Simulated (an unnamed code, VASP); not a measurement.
**SiC in VASP and in the unnamed code**

INCAR

```
  ALGO = Normal
  EDIFF = 1E-6
  ENCUT = 520
  ISIF = 2
  ISMEAR = 0
  LASPH = T
  LCHARG = F
  LREAL = F
  LWAVE = F
  NBANDS = 16
  NELM = 100
  PREC = Accurate
  SIGMA = 0.05
```

Contents of KPOINTS:

```
k-points
0
Gamma
  12 12 6
```

The input POSCAR:

```
SiC
1.0
    3.0561890961      0.0000000000      0.0000000000
   -1.5280945481      2.6467373960      0.0000000000
    0.0000000000      0.0000000000      5.0161734257
Si C
2 2
Direct
    0.3333333333      0.6666666667      0.0046041256
    0.6666666667      0.3333333333      0.5046041256
    0.3333333333      0.6666666667      0.3355409659
    0.6666666667      0.3333333333      0.8355409659
```

Input for the unnamed code:

```yaml
crystal:
  lattice:
    - [3.0561890961, 0.0, 0.0]
    - [-1.5280945481, 2.646737396, 0.0]
    - [0.0, 0.0, 5.0161734257]
  atoms:
    - { symbol: Si, position: [0.3333333333, 0.6666666667, 0.0046041256] }
    - { symbol: Si, position: [0.6666666667, 0.3333333333, 0.5046041256] }
    - { symbol: C, position: [0.3333333333, 0.6666666667, 0.3355409659] }
    - { symbol: C, position: [0.6666666667, 0.3333333333, 0.8355409659] }
basis:
  ecutwfc: 520.0
kpoints:
  mp_grid: { grid: [12, 12, 6] }
hamiltonian:
  xc: lda
  pseudopotentials: { kind: paw, paw: { folder: soft_1 } }
scf:
  occupations: { method: gaussian, width: 0.05 }
output:
  forces: true
  stress: true
  eigenvalues: true
```

Alike in both runs: task single point; functional LDA; k mesh 12 × 12 × 6; occupations gaussian, width 0.05 eV; no spin polarisation.

|  | VASP | unnamed code |
| --- | --- | --- |
| version | VASP 6.6.1 | unnamed code |
| potentials or method | VASP PAW LDA potentials, release 64 (Si, C), cutoff 520 eV | scalar-relativistic, plane waves, PAW |
| valence electrons in the cell | 16 | 16 |

```csv
,VASP,unnamed code,unnamed code less VASP
gap on the k mesh at the Fermi level (eV),0.62,0.63,+0.012
least direct gap on the mesh (eV),3.44,3.46,+0.012
pressure (GPa),8.6,8.2,-0.33
"traceless stress, the component that is largest in VASP (GPa)",31.39,31.36,-0.024
rms of the force components (eV/Å),3.807,3.812,+0.0048
```

LDA's correlation is that of Perdew and Zunger in VASP and of Perdew and Wang (1992) in the unnamed code. Atom by atom the forces differ by 0.005 eV/Å (rms over components).

How long it took:

|  | VASP | unnamed code |
| --- | --- | --- |
| wall time | not given | 9.6 s |
| run on | 1 core | 1 thread |
| processor | Intel Xeon 6975P-C (Granite Rapids) | Arm Neoverse N1 |
| launch command | `mpirun -np 1 vasp_std > vasp.out` | `dft run input.yaml --threads 1 --pin off --max-ram 2048MiB --backend cpu --events-out ev --progress --plain --runs-dir out` |

Each run was timed once on a shared host, so it is rough. A run may also have computed things that aren't shown. The unnamed code was a development build. These times show the scale of the cost.
